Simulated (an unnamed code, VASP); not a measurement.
# Li2MoN2 in VASP and in the unnamed code

```
Li Mo N
1.0
    -1.70474    1.70474    4.47283
     1.70474   -1.70474    4.47283
     1.70474    1.70474   -4.47283
Li Mo N
2 1 2
Direct
  0.25000 0.75000 0.50000
  0.75000 0.25000 0.50000
  0.00000 0.00000 0.00000
  0.62600 0.62600 0.00000
  0.37400 0.37400 0.00000
```

Alike in both runs: task relaxation of cell and atoms; functional PBE; k mesh 8 × 8 × 8; occupations gaussian, width 0.1 eV; no spin polarisation.

```csv
,VASP,unnamed code
version,VASP 6.6.1,unnamed code
potentials or method,"VASP PAW PBE potentials, release 64 (Li_sv, Mo_sv, N)","scalar-relativistic, plane waves, PAW"
plane-wave cutoff (eV),600,420
valence electrons in the cell,30,30
```

```tsv
	VASP	unnamed code	unnamed code less VASP
gap on the k mesh at the Fermi level, each at its own relaxed structure (eV)	none	none	-
relaxed volume (Å³/atom)	7.96	7.94	-0.016
relaxed length of the cell vector where the two differ most in proportion (Å)	5.471	5.477	+0.0055
```

A gap of «none» marks a metal or a gap that the smearing closes.

Noted on VASP's run: the cutoff is under 1.25 times that of the potentials, so the pressure is a little rough; the volume moved by over 15 %.

Time and hardware:

|  | VASP | unnamed code |
| --- | --- | --- |
| wall time | not given | 32 s |
| run on | 1 core | 1 thread |
| processor | AMD EPYC 9R45 (Zen 5) | Arm Neoverse V2 |
| launch command | `mpirun -np 1 vasp_std > vasp.out` | `dft run input.yaml --threads 1 --pin off --max-ram 2560MiB --backend cpu --events-out ev --progress --plain --runs-dir out` |

Each run was timed once on a shared host, so it is rough. The unnamed code's time covers its whole relaxation, of 11 steps. The unnamed code was a development build. These times show the scale of the cost.
